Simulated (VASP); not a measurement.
# Si2Au (P6/mmm) in VASP: single point with PBE

Aim: the single point of Si2Au with PBE.

Program: VASP 6.6.1. These are calculated values, not measurements. Logs are shortened: lines on timing, memory, paths and dates and some standing lists are left out, and cuts for length are marked.

## (1) The cell of the first run

Symmetry: P6/mmm, No. 191, hexagonal system. Conventional cell: a = 2.779 Å, b = 2.779 Å, c = 7.642 Å, α = 90.00°, β = 90.00°, γ = 120.00°. Si (site symmetry 6mm) has 7 Si at 2.53 to 2.78 Å and 1 Au at 2.56 Å within 3.3 Å. Within 3.4 Å of Au (site symmetry 6/mmm) lie 2 Si at 2.56 Å and 6 Au at 2.78 Å.

The cell was generated, and may not be a known phase.

## (2) Single point, PBE

INCAR

```
SYSTEM = Si2Au
PREC = Accurate ; ENCUT = 500
EDIFF = 1E-6 ; ISMEAR = 0
SIGMA = 0.2 ; LREAL = .FALSE.
LASPH = .TRUE. ; NELM = 120
ALGO = Normal ; ISIF = 2
LWAVE = .FALSE. ; LCHARG = .FALSE.
GGA = PE ; NBANDS = 16
GGA_COMPAT = .FALSE.
```

KPOINTS

```
Automatic mesh
0
G
  7 7 4
  0 0 0
```

POSCAR

```
Si2Au
1.0
    2.7785604529      0.0000000000      0.0000000000
   -1.3892802264      2.4063039381      0.0000000000
    0.0000000000      0.0000000000      7.6420904882
Si Au
2 1
Direct
    0.0000000000      0.0000000000      0.3343531989
    0.0000000000      0.0000000000      0.6656468011
    0.0000000000      0.0000000000      0.0000000000
```

Potentials or basis: VASP PAW PBE potentials, release 64 (Si, Au).

Started as:

```
cat potpaw_PBE.64/Si/POTCAR potpaw_PBE.64/Au/POTCAR > POTCAR
mpirun -np 1 vasp_std > vasp.out
```

OUTCAR:

```text
SYSTEM = Si2Au
   PREC = Accurate
   ENCUT = 500
   EDIFF = 1E-6
   ISMEAR = 0
   LREAL = .FALSE.
   LASPH = .TRUE.
   NELM = 120
   ISIF = 2
   GGA = PE

 ion  position               nearest neighbor table
   1  0.000  0.000  0.334-   2 2.53   3 2.56
   2  0.000  0.000  0.666-   1 2.53   3 2.56
   3  0.000  0.000  0.000-   1 2.56   2 2.56

  LATTYP: Found a hexagonal cell.
 ALAT       =     2.7785604529
 C/A-ratio  =     2.7503776210

  Lattice vectors:

 A1 = (   2.7785604529,   0.0000000000,   0.0000000000)
 A2 = (  -1.3892802264,   2.4063039381,   0.0000000000)
 A3 = (   0.0000000000,   0.0000000000,   7.6420904882)

Analysis of symmetry for initial positions (statically):
=====================================================================
 Subroutine PRICEL returns:
 Original cell was already a primitive cell.

 Routine SETGRP: Setting up the symmetry group for a
 hexagonal supercell.

 Subroutine GETGRP returns: Found 24 space group operations
 (whereof 24 operations were pure point group operations)
 out of a pool of 24 trial point group operations.

The static configuration has the point symmetry D_6h.

Analysis of symmetry for dynamics (positions and initial velocities):
=====================================================================
 Subroutine PRICEL returns:
 Original cell was already a primitive cell.

 Routine SETGRP: Setting up the symmetry group for a
 hexagonal supercell.

 Subroutine GETGRP returns: Found 24 space group operations
 (whereof 24 operations were pure point group operations)
 out of a pool of 24 trial point group operations.

The dynamic configuration has the point symmetry D_6h.

 Subroutine INISYM returns: Found 24 space group operations
 (whereof 24 operations are pure point group operations),
 and found     1 'primitive' translations

----------------------------------------------------------------------------------------

                                     Primitive cell

  volume of cell :      51.0955

  direct lattice vectors                    reciprocal lattice vectors
     2.778560453  0.000000000  0.000000000     0.359898594  0.207787550  0.000000000
    -1.389280226  2.406303938  0.000000000     0.000000000  0.415575100  0.000000000
     0.000000000  0.000000000  7.642090488     0.000000000  0.000000000  0.130854247

  length of vectors
     2.778560453  2.778560453  7.642090488     0.415575100  0.415575100  0.130854247

  position of ions in fractional coordinates (direct lattice)
     0.000000000  0.000000000  0.334353199
     0.000000000  0.000000000  0.665646801
     0.000000000  0.000000000  0.000000000

  ion indices of the primitive-cell ions
   primitive index   ion index
                 1           1
                 2           2
                 3           3

----------------------------------------------------------------------------------------

 KPOINTS: Automatic mesh

Automatic generation of k-mesh.
 Grid dimensions read from file:
 generate k-points for:    7    7    4

 Generating k-lattice:

  Cartesian coordinates                     Fractional coordinates (reciprocal lattice)
     0.051414085  0.029683936  0.000000000     0.142857143  0.000000000  0.000000000
     0.000000000  0.059367871  0.000000000     0.000000000  0.142857143  0.000000000
     0.000000000  0.000000000  0.032713562     0.000000000  0.000000000  0.250000000

  Length of vectors
     0.059367871  0.059367871  0.032713562

  Shift w.r.t. Gamma in fractional coordinates (k-lattice)
     0.000000000  0.000000000  0.000000000

 Subroutine IBZKPT returns following result:
 ===========================================

 Found     24 irreducible k-points:

 Following reciprocal coordinates:
            Coordinates               Weight
  0.000000  0.000000  0.000000      1.000000
  0.142857  0.000000  0.000000      6.000000
  0.285714  0.000000  0.000000      6.000000
  0.428571  0.000000  0.000000      6.000000
  0.142857  0.142857  0.000000      6.000000
  0.285714  0.142857  0.000000     12.000000
[... 16 lines left out ...]
  0.428571  0.142857  0.500000      6.000000
  0.285714  0.285714  0.500000      6.000000
   k-points           NKPTS =     24   k-points in BZ     NKDIM =     24   number of bands    NBANDS=     16
   number of dos      NEDOS =    301   number of ions     NIONS =      3
   total plane-waves  NPLWV =  22400
   dimension x,y,z NGX =    20 NGY =   20 NGZ =   56
   dimension x,y,z NGXF=    40 NGYF=   40 NGZF=  112
   ions per type =               2   1
   NGX,Y,Z   is equivalent  to a cutoff of  11.97, 11.97, 12.18 a.u.
   NGXF,Y,Z  is equivalent  to a cutoff of  23.93, 23.93, 24.36 a.u.
 SYSTEM =  Si2Au
   PREC   = accura    normal or accurate (medium, high low for compatibility)
   ISTART =      0    job   : 0-new  1-cont  2-samecut
   ICHARG =      2    charge: 1-file 2-atom 10-const
   ISPIN  =      1    spin polarized calculation?
   LNONCOLLINEAR =      F non collinear calculations
   LSORBIT =      F    spin-orbit coupling
   LASPH  =      T    aspherical Exc in radial PAW
   ENCUT  =  500.0 eV  36.75 Ry    6.06 a.u.   5.07  5.07 13.93*2*pi/ulx,y,z
   NELM   =    120;   NELMIN=  2; NELMDL= -5     # of ELM steps
   EDIFF  = 0.1E-05   stopping-criterion for ELM
   LREAL  =      F    real-space projection
   EDIFFG = 0.1E-04   stopping-criterion for IOM
   NSW    =      0    number of steps for IOM
   IBRION =     -1    ionic relax: 0-MD 1-quasi-New 2-CG
   NFREE  =      0    steps in history (QN), initial steepest desc. (CG)
   ISIF   =      2    stress and relaxation
   ISYM   =      2    0-nonsym 1-usesym 2-fastsym
   POTIM  = 0.5000    time-step for ionic-motion
   TEBEG  =    0.0;   TEEND  =   0.0 temperature during run
   PSTRESS=    0.0 pullay stress
   NELECT =      19.0000    total number of electrons
   NUPDOWN=      -1.0000    fix difference up-down
   EMIN   =  10.00;   EMAX   =-10.00  energy-range for DOS
   EFERMI =   0.00;   METHOD = LEGACY
   ISMEAR =     0;   SIGMA  =   0.20  broadening in eV -4-tet -1-fermi 0-gaus
   EFERMI_NEDOS =   21; number of points for ismear=-14 and -15
   IALGO  =     38    algorithm
   IMIX   =      4    mixing-type and parameters
     AMIX     =   0.40;   BMIX     =  1.00
     AMIX_MAG =   1.60;   BMIX_MAG =  1.00
  volume/ion in A,a.u.               =      17.03       114.94
  Fermi-wavevector in a.u.,A,eV,Ry     =   1.177241  2.224662 18.856249  1.385895
  Thomas-Fermi vector in A             =   2.313591
   LORBIT       =      0    0 simple, 1 ext, 2 COOP (PROOUT), +10 PAW based schemes
   GGA     = PE    functional components
   LHFCALC =     F    Hartree Fock is set to
   AEXX    =    0.0000 exact exchange contribution
   IVDW    =     0    specifies the selected vdW correction
   LEPSILON=     F    determine dielectric tensor
   LRPA    =     F    only Hartree local field effects (RPA)
 non-spin polarized calculation
 Gauss-broadening in eV      SIGMA  =   0.20
  energy-cutoff  :      500.00
  volume of cell :       51.10
 maximum number of plane-waves:      1317
   NGX = 11   NGY = 11   NGZ = 27

 number of electron      18.9999998 magnetization

 Free energy of the ion-electron system (eV)
  ---------------------------------------------------
  ext. energy  EPLUGINS =         0.00000000
  ---------------------------------------------------
  free energy    TOTEN  =       -13.15685920 eV

  energy without entropy =      -13.11467198  energy(sigma->0) =      -13.13576559

 E-fermi :   8.4317     XC(G=0): -11.2088

 val. band max:        8.4066439095   @ k =   0.1429   0.0000   0.0000
 cond. band min:       8.5246166001   @ k =   0.2857   0.2857   0.0000
 fundamental gap:      0.1179726906
 Fermi energy:         8.4317289326

 k-point     1 :       0.0000    0.0000    0.0000
  band No.  band energies     occupation
      1      -4.0314      2.00000
      2      -1.7319      2.00000
      3      -0.0420      2.00000
      4       1.7734      2.00000
      5       3.7521      2.00000
      6       3.7521      2.00000
[... 8 lines left out ...]
     15      19.1285      0.00000
     16      20.1933      0.00000

 k-point     2 :       0.1429    0.0000    0.0000
  band No.  band energies     occupation
      1      -3.5257      2.00000
      2      -1.2595      2.00000
      3       0.6403      2.00000
      4       2.0604      2.00000
      5       3.5026      2.00000
      6       4.2153      2.00000
[... 8 lines left out ...]
     15      18.6655      0.00000
     16      19.3154      0.00000

 k-point     3 :       0.2857    0.0000    0.0000
  band No.  band energies     occupation
      1      -2.0439      2.00000
      2       0.1012      2.00000
      3       1.7543      2.00000
      4       2.6409      2.00000
      5       3.7475      2.00000
      6       4.0341      2.00000
[... 8 lines left out ...]
     15      15.9606      0.00000
     16      17.0447      0.00000

 k-point     4 :       0.4286    0.0000    0.0000
  band No.  band energies     occupation
      1       0.2022      2.00000
      2       1.5909      2.00000
      3       1.8265      2.00000
      4       3.2702      2.00000
      5       3.5957      2.00000
      6       4.3955      2.00000
[... 8 lines left out ...]
     15      15.1466      0.00000
     16      15.5112      0.00000
[... 324 lines left out ...]
 k-point    22 :       0.2857    0.1429    0.5000
  band No.  band energies     occupation
      1      -0.3914      2.00000
      2       0.7052      2.00000
      3       2.3171      2.00000
      4       2.9303      2.00000
      5       3.9039      2.00000
      6       4.5150      2.00000
[... 8 lines left out ...]
     15      15.9270      0.00000
     16      17.1674      0.00000

 k-point    23 :       0.4286    0.1429    0.5000
  band No.  band energies     occupation
      1       1.8449      2.00000
      2       1.9791      2.00000
      3       2.1298      2.00000
      4       2.2952      2.00000
      5       4.2358      2.00000
      6       4.3613      2.00000
[... 8 lines left out ...]
     15      13.2254      0.00000
     16      18.3407      0.00000

 k-point    24 :       0.2857    0.2857    0.5000
  band No.  band energies     occupation
      1       1.7906      2.00000
      2       2.2317      2.00000
      3       3.1116      2.00000
      4       3.1331      2.00000
      5       3.6364      2.00000
      6       3.8132      2.00000
[... 8 lines left out ...]
     15      14.2894      0.00000
     16      15.8160      0.00000

------------------------ aborting loop because EDIFF is reached ----------------------------------------

  FORCE on cell =-STRESS in cart. coord.  units (eV):
  Direction    XX          YY          ZZ          XY          YZ          ZX
  --------------------------------------------------------------------------------------
  -------------------------------------------------------------------------------------
  Total       -0.1609926     -0.1609926      0.1943709     -0.0000000      0.0000000      0.0000000
  in kB       -5.0481692     -5.0481692      6.0947968     -0.0000000      0.0000000      0.0000000
  external PRESSURE =      -1.3338472 kB  Pullay stress =       0.0000000 kB

 VOLUME and BASIS-vectors are now :
 -----------------------------------------------------------------------------
  energy-cutoff  :      500.00
  volume of cell :       51.10
      direct lattice vectors                 reciprocal lattice vectors
     2.778560453  0.000000000  0.000000000     0.359898594  0.207787550  0.000000000
    -1.389280226  2.406303938  0.000000000     0.000000000  0.415575100  0.000000000
     0.000000000  0.000000000  7.642090488     0.000000000  0.000000000  0.130854247

 POSITION                                       TOTAL-FORCE (eV/Angst)
 -----------------------------------------------------------------------------------
      0.00000      0.00000      2.55516         0.000000      0.000000     -0.012378
      0.00000      0.00000      5.08693        -0.000000     -0.000000      0.012378
      0.00000      0.00000      0.00000        -0.000000      0.000000      0.000000
 -----------------------------------------------------------------------------------
    total drift:                                0.000000      0.000000     -0.000000

  FREE ENERGIE OF THE ION-ELECTRON SYSTEM (eV)
  ---------------------------------------------------
  free  energy   TOTEN  =       -13.1568592031 eV

  energy  without entropy=      -13.1146719818  energy(sigma->0) =      -13.13576559
```

It took 35 s on 1 thread of Intel Xeon (Emerald Rapids), shared host; peak memory 0.16 GiB.

What came out:

| Quantity | Value |
| --- | --- |
| Free energy | -13.1569 eV |
| Pressure | -0.1 GPa |
| Largest force | 0.012 eV/Å |
| Band gap on the k mesh | zero (an odd number of electrons rules out a gap without spin polarisation) |

Forces in eV/Å, atoms in the order of the input:
```
Si   0.000  0.000 -0.012
Si   0.000  0.000  0.012
Au   0.000  0.000  0.000
```

Stress tensor (GPa, compression positive):
```
-0.50  0.00  0.00
 0.00 -0.50  0.00
 0.00  0.00  0.61
```

Caveat: the k points lie up to 0.37 Å⁻¹ apart, too coarse for converged energies and pressures of a metal; spin-orbit coupling is left out, which moves the levels of the heavy elements; an odd number of electrons without spin polarisation forces a metal; a magnetic or distorted state may lie lower.

The gap in the log of VASP goes by the Fermi energy; the results here count the filled bands.